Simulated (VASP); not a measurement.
# Cd (C2/m) in VASP: single point with PBE

Aim: the single point of Cd with PBE.

Program: VASP 6.6.1. These are calculated values, not measurements. Logs are shortened: lines on timing, memory, paths and dates and some standing lists are left out, and cuts for length are marked.

## 1. The cell of the first run

Symmetry: C2/m, No. 12, monoclinic system. Conventional cell: a = 10.793 Å, b = 6.545 Å, c = 6.069 Å, α = 90.00°, β = 121.16°, γ = 90.00°. Cd (site symmetry m) has 12 Cd at 3.03 to 3.28 Å within 4.0 Å. Within 4.0 Å of Cd (site symmetry m) lie 12 Cd at 3.03 to 3.28 Å. Cd (site symmetry 1) has 12 Cd at 3.03 to 3.28 Å within 4.0 Å.

## 2. Single point, PBE

INCAR

```
SYSTEM = Cd
PREC = Accurate
ENCUT = 520
EDIFF = 1E-6
ISMEAR = 0
SIGMA = 0.1
LREAL = .FALSE.
LASPH = .TRUE.
NELM = 100
ALGO = Fast
ISIF = 2
LWAVE = .FALSE.
LCHARG = .TRUE.
GGA = PE
LELF = .TRUE.
LVHAR = .TRUE.
NBANDS = 58
```

KPOINTS

```
regular mesh
0
G
  4 4 4
  0 0 0
```

POSCAR

```
Cd
1.0
    5.3729496413     -3.2723714843     -0.5060459063
    5.3729496413      3.2723714843     -0.5060459063
   -2.6393883568      0.0000000000      5.4652035022
Cd
8
Direct
    0.7513666517      0.7513666517      0.2500439029
    0.2486333483      0.2486333483      0.7499560971
    0.2502594996      0.2502594996      0.2513968388
    0.7497405004      0.7497405004      0.7486031612
    0.7500547248      0.2516522163      0.2507494050
    0.7483477837      0.2499452752      0.7492505950
    0.2499452752      0.7483477837      0.7492505950
    0.2516522163      0.7500547248      0.2507494050
```

Potentials or basis: VASP PAW PBE potentials, release 64 (Cd).

Launch:

```
$ cat potpaw_PBE.64/Cd/POTCAR > POTCAR
$ mpirun -np 1 vasp_std > vasp.out
```

OUTCAR:

```text
SYSTEM = Cd
   PREC = Accurate
   ENCUT = 520
   EDIFF = 1E-6
   ISMEAR = 0
   LREAL = .FALSE.
   LASPH = .TRUE.
   NELM = 100
   ISIF = 2
   GGA = PE

 ion  position               nearest neighbor table
   1  0.751  0.751  0.250-   4 3.03   4 3.03   8 3.15   5 3.15   8 3.16   5 3.16   6 3.26   7 3.26
                             3 3.27   3 3.27   6 3.28   7 3.28
   2  0.249  0.249  0.750-   3 3.03   3 3.03   7 3.15   6 3.15   6 3.16   7 3.16   5 3.26   8 3.26
                             4 3.27   4 3.27   8 3.28   5 3.28
   3  0.250  0.250  0.251-   2 3.03   2 3.03   8 3.15   5 3.15   8 3.16   5 3.16   6 3.26   7 3.26
                             1 3.27   1 3.27   7 3.28   6 3.28
   4  0.750  0.750  0.749-   1 3.03   1 3.03   7 3.15   6 3.15   6 3.16   7 3.16   5 3.26   8 3.26
                             2 3.27   2 3.27   5 3.28   8 3.28
   5  0.750  0.252  0.251-   6 3.03   6 3.04   3 3.15   1 3.15   1 3.16   3 3.16   4 3.26   8 3.26
                             2 3.26   2 3.28   8 3.28   4 3.28
   6  0.748  0.250  0.749-   5 3.03   5 3.04   4 3.15   2 3.15   2 3.16   4 3.16   3 3.26   7 3.26
                             1 3.26   1 3.28   7 3.28   3 3.28
   7  0.250  0.748  0.749-   8 3.03   8 3.04   4 3.15   2 3.15   2 3.16   4 3.16   3 3.26   6 3.26
                             1 3.26   1 3.28   6 3.28   3 3.28
   8  0.252  0.750  0.251-   7 3.03   7 3.04   3 3.15   1 3.15   1 3.16   3 3.16   4 3.26   5 3.26
                             2 3.26   2 3.28   5 3.28   4 3.28

  LATTYP: Found a base centered monoclinic cell.
 ALAT       =    10.7934554814
 B/A-ratio  =     0.6063621590
 C/A-ratio  =     0.5623008923
 COS(beta)  =    -0.5174061936

  Lattice vectors:

 A1 = (   5.3729496413,  -3.2723714843,  -0.5060459063)
 A2 = (   5.3729496413,   3.2723714843,  -0.5060459063)
 A3 = (  -2.6393883568,   0.0000000000,   5.4652035022)

Analysis of symmetry for initial positions (statically):
=====================================================================
 Subroutine PRICEL returns:
 Original cell was already a primitive cell.

 Routine SETGRP: Setting up the symmetry group for a
 base centered monoclinic supercell.

 Subroutine GETGRP returns: Found  4 space group operations
 (whereof  4 operations were pure point group operations)
 out of a pool of  4 trial point group operations.

The static configuration has the point symmetry C_2h.

Analysis of symmetry for dynamics (positions and initial velocities):
=====================================================================
 Subroutine PRICEL returns:
 Original cell was already a primitive cell.

 Routine SETGRP: Setting up the symmetry group for a
 base centered monoclinic supercell.

 Subroutine GETGRP returns: Found  4 space group operations
 (whereof  4 operations were pure point group operations)
 out of a pool of  4 trial point group operations.

The dynamic configuration has the point symmetry C_2h.

 Subroutine INISYM returns: Found  4 space group operations
 (whereof  4 operations are pure point group operations),
 and found     1 'primitive' translations

----------------------------------------------------------------------------------------

                                     Primitive cell

  volume of cell :     183.4401

  direct lattice vectors                    reciprocal lattice vectors
     5.372949641 -3.272371484 -0.506045906     0.097493297 -0.152794389  0.047083823
     5.372949641  3.272371484 -0.506045906     0.097493297  0.152794389  0.047083823
    -2.639388357  0.000000000  5.465203502     0.018054619  0.000000000  0.191695177

  length of vectors
     6.311345771  6.311345771  6.069169648     0.187264397  0.187264397  0.192543528

  position of ions in fractional coordinates (direct lattice)
     0.751366652  0.751366652  0.250043903
     0.248633348  0.248633348  0.749956097
     0.250259500  0.250259500  0.251396839
     0.749740500  0.749740500  0.748603161
     0.750054725  0.251652216  0.250749405
     0.748347784  0.249945275  0.749250595
     0.249945275  0.748347784  0.749250595
     0.251652216  0.750054725  0.250749405

  ion indices of the primitive-cell ions
   primitive index   ion index
                 1           1
                 2           2
                 3           3
                 4           4
                 5           5
                 6           6
                 7           7
                 8           8

----------------------------------------------------------------------------------------

 KPOINTS: regular mesh

Automatic generation of k-mesh.
 Grid dimensions read from file:
 generate k-points for:    4    4    4

 Generating k-lattice:

  Cartesian coordinates                     Fractional coordinates (reciprocal lattice)
     0.024373324 -0.038198597  0.011770956     0.250000000 -0.000000000  0.000000000
     0.024373324  0.038198597  0.011770956    -0.000000000  0.250000000  0.000000000
     0.004513655  0.000000000  0.047923794    -0.000000000 -0.000000000  0.250000000

  Length of vectors
     0.046816099  0.046816099  0.048135882

  Shift w.r.t. Gamma in fractional coordinates (k-lattice)
     0.000000000  0.000000000  0.000000000

 Subroutine IBZKPT returns following result:
 ===========================================

 Found     24 irreducible k-points:

 Following reciprocal coordinates:
            Coordinates               Weight
  0.000000  0.000000  0.000000      1.000000
  0.250000  0.000000  0.000000      4.000000
  0.500000  0.000000  0.000000      2.000000
  0.250000  0.250000  0.000000      2.000000
  0.500000  0.250000  0.000000      4.000000
 -0.250000  0.250000  0.000000      2.000000
[... 16 lines left out ...]
 -0.250000  0.250000  0.500000      2.000000
  0.500000  0.500000  0.500000      1.000000
   k-points           NKPTS =     24   k-points in BZ     NKDIM =     24   number of bands    NBANDS=     58
   number of dos      NEDOS =    301   number of ions     NIONS =      8
   total plane-waves  NPLWV = 110592
   dimension x,y,z NGX =    48 NGY =   48 NGZ =   48
   dimension x,y,z NGXF=    96 NGYF=   96 NGZF=   96
   ions per type =               8
   NGX,Y,Z   is equivalent  to a cutoff of  12.64, 12.64, 13.15 a.u.
   NGXF,Y,Z  is equivalent  to a cutoff of  25.29, 25.29, 26.30 a.u.
 SYSTEM =  Cd
   PREC   = accura    normal or accurate (medium, high low for compatibility)
   ISTART =      0    job   : 0-new  1-cont  2-samecut
   ICHARG =      2    charge: 1-file 2-atom 10-const
   ISPIN  =      1    spin polarized calculation?
   LNONCOLLINEAR =      F non collinear calculations
   LSORBIT =      F    spin-orbit coupling
   LASPH  =      T    aspherical Exc in radial PAW
   ENCUT  =  520.0 eV  38.22 Ry    6.18 a.u.  11.73 11.73 11.28*2*pi/ulx,y,z
   NELM   =    100;   NELMIN=  2; NELMDL= -5     # of ELM steps
   EDIFF  = 0.1E-05   stopping-criterion for ELM
   LREAL  =      F    real-space projection
   EDIFFG = 0.1E-04   stopping-criterion for IOM
   NSW    =      0    number of steps for IOM
   IBRION =     -1    ionic relax: 0-MD 1-quasi-New 2-CG
   NFREE  =      0    steps in history (QN), initial steepest desc. (CG)
   ISIF   =      2    stress and relaxation
   ISYM   =      2    0-nonsym 1-usesym 2-fastsym
   POTIM  = 0.5000    time-step for ionic-motion
   TEBEG  =    0.0;   TEEND  =   0.0 temperature during run
   PSTRESS=    0.0 pullay stress
   NELECT =      96.0000    total number of electrons
   NUPDOWN=      -1.0000    fix difference up-down
   EMIN   =  10.00;   EMAX   =-10.00  energy-range for DOS
   EFERMI =   0.00;   METHOD = LEGACY
   ISMEAR =     0;   SIGMA  =   0.10  broadening in eV -4-tet -1-fermi 0-gaus
   EFERMI_NEDOS =   21; number of points for ismear=-14 and -15
   IALGO  =     68    algorithm
   IMIX   =      4    mixing-type and parameters
     AMIX     =   0.40;   BMIX     =  1.00
     AMIX_MAG =   1.60;   BMIX_MAG =  1.00
  volume/ion in A,a.u.               =      22.93       154.74
  Fermi-wavevector in a.u.,A,eV,Ry     =   1.319270  2.493060 23.680595  1.740475
  Thomas-Fermi vector in A             =   2.449181
   LORBIT       =      0    0 simple, 1 ext, 2 COOP (PROOUT), +10 PAW based schemes
   GGA     = PE    functional components
   LHFCALC =     F    Hartree Fock is set to
   AEXX    =    0.0000 exact exchange contribution
   IVDW    =     0    specifies the selected vdW correction
   LEPSILON=     F    determine dielectric tensor
   LRPA    =     F    only Hartree local field effects (RPA)
 non-spin polarized calculation
 RMM-DIIS sequential band-by-band and
 Gauss-broadening in eV      SIGMA  =   0.10
  energy-cutoff  :      520.00
  volume of cell :      183.44
 maximum number of plane-waves:      4962
 NGX is ok and might be reduce to    48

 number of electron      96.0000017 magnetization

 Free energy of the ion-electron system (eV)
  ---------------------------------------------------
  ext. energy  EPLUGINS =         0.00000000
  ---------------------------------------------------
  free energy    TOTEN  =        -5.99538676 eV

  energy without entropy =       -5.99385263  energy(sigma->0) =       -5.99461970

 E-fermi :   2.4410     XC(G=0): -10.7252

 val. band max:        2.3000054363   @ k =  -0.2500   0.5000   0.2500
 cond. band min:       2.5781062068   @ k =   0.5000   0.2500   0.0000
 fundamental gap:      0.2781007705
 Fermi energy:         2.4410058610

 k-point     1 :       0.0000    0.0000    0.0000
  band No.  band energies     occupation
      1      -7.1720      2.00000
      2      -7.1007      2.00000
      3      -7.1007      2.00000
      4      -7.0340      2.00000
      5      -7.0339      2.00000
      6      -7.0033      2.00000
[... 50 lines left out ...]
     57       8.3805      0.00000
     58       8.3805      0.00000

 k-point     2 :       0.2500    0.0000    0.0000
  band No.  band energies     occupation
      1      -7.1180      2.00000
      2      -7.0389      2.00000
      3      -7.0133      2.00000
      4      -6.9422      2.00000
      5      -6.9366      2.00000
      6      -6.9309      2.00000
[... 50 lines left out ...]
     57       6.8140      0.00000
     58       7.7573      0.00000

 k-point     3 :       0.5000    0.0000    0.0000
  band No.  band energies     occupation
      1      -7.0006      2.00000
      2      -6.9992      2.00000
      3      -6.9155      2.00000
      4      -6.9144      2.00000
      5      -6.8872      2.00000
      6      -6.8868      2.00000
[... 1216 lines left out ...]
      3      -6.7207      2.00000
      4      -6.7155      2.00000
      5      -6.7130      2.00000
      6      -6.7127      2.00000
[... 50 lines left out ...]
     57       8.5942      0.00000
     58       8.7140      0.00000

 k-point    24 :       0.5000    0.5000    0.5000
  band No.  band energies     occupation
      1      -6.7879      2.00000
      2      -6.7877      2.00000
      3      -6.7876      2.00000
      4      -6.7873      2.00000
      5      -6.7862      2.00000
      6      -6.7859      2.00000
[... 50 lines left out ...]
     57       9.4347      0.00000
     58       9.4374      0.00000

------------------------ aborting loop because EDIFF is reached ----------------------------------------

  FORCE on cell =-STRESS in cart. coord.  units (eV):
  Direction    XX          YY          ZZ          XY          YZ          ZX
  --------------------------------------------------------------------------------------
  -------------------------------------------------------------------------------------
  Total        0.2754377     -0.2152956      0.2720536      0.0000000      0.0000000     -0.2148001
  in kB        2.4056908     -1.8804056      2.3761338      0.0000000      0.0000000     -1.8760782
  external PRESSURE =       0.9671397 kB  Pullay stress =       0.0000000 kB

 VOLUME and BASIS-vectors are now :
 -----------------------------------------------------------------------------
  energy-cutoff  :      520.00
  volume of cell :      183.44
      direct lattice vectors                 reciprocal lattice vectors
     5.372949641 -3.272371484 -0.506045906     0.097493297 -0.152794389  0.047083823
     5.372949641  3.272371484 -0.506045906     0.097493297  0.152794389  0.047083823
    -2.639388357  0.000000000  5.465203502     0.018054619  0.000000000  0.191695177

 POSITION                                       TOTAL-FORCE (eV/Angst)
 -----------------------------------------------------------------------------------
      7.41415      0.00000      0.60609        -0.009410     -0.000000     -0.013299
      0.69236      0.00000      3.84702         0.009410     -0.000000      0.013299
      2.02573      0.00000      1.12065        -0.000967     -0.000000     -0.021214
      6.08078      0.00000      3.33246         0.000967     -0.000000      0.021214
      4.72030     -1.63096      0.86349        -0.006617     -0.006042     -0.016629
      3.38622     -1.63096      3.58962         0.006617     -0.006042      0.016629
      3.38622      1.63096      3.58962         0.006617      0.006042      0.016629
      4.72030      1.63096      0.86349        -0.006617      0.006042     -0.016629
 -----------------------------------------------------------------------------------
    total drift:                                0.000000      0.000000      0.000000

  FREE ENERGIE OF THE ION-ELECTRON SYSTEM (eV)
  ---------------------------------------------------
  free  energy   TOTEN  =        -5.9953867598 eV

  energy  without entropy=       -5.9938526341  energy(sigma->0) =       -5.99461970
```

Wall time 3.8 min (1 thread of Intel Xeon Platinum 8259CL at 2.50GHz (Skylake/Cascade Lake), shared host); peak memory 0.4 GiB.

Results:

```
Free energy            : -5.9954 eV
Pressure               : 0.1 GPa
Largest force          : 0.021 eV/Å
Band gap on the k mesh : zero (bands 48 and 49 overlap by 2.75 eV)
```

Forces on the atoms (eV/Å):
```
Cd  -0.009  0.000 -0.013
Cd   0.009  0.000  0.013
Cd  -0.001  0.000 -0.021
Cd   0.001  0.000  0.021
Cd  -0.007 -0.006 -0.017
Cd   0.007 -0.006  0.017
Cd   0.007  0.006  0.017
Cd  -0.007  0.006 -0.017
```

Levels at points of the mesh, in eV from the Fermi level:
```
           k point  band 44  band 45  band 46  band 47  band 48  band 49  band 50  band 51  band 52  band 53
(0.00, 0.00, 0.00)    -2.07    -1.79    -1.79    -1.67    -1.29    -0.92    -0.46    -0.46    -0.41     0.77
(0.50, 0.00, 0.00)    -2.56    -2.07    -2.07    -1.77    -1.76     1.34     1.36     1.54     1.55     2.47
(0.50, 0.50, 0.00)    -4.10    -3.38    -3.38     1.83     1.83     1.86     1.86     2.70     2.70     3.89
(0.00, 0.00, 0.50)    -2.35    -2.35    -2.35    -2.16    -2.16     1.32     1.32     1.35     1.35     3.04
(0.50, 0.00, 0.50)    -4.10    -3.75    -3.75     1.35     1.35     1.85     1.85     2.67     2.67     3.88
(0.50, 0.50, 0.50)    -2.66    -2.54    -2.54    -2.52    -2.52     1.86     1.86     1.88     1.88     2.68
```

The gap in the log of VASP goes by the Fermi energy; the results here count the filled bands.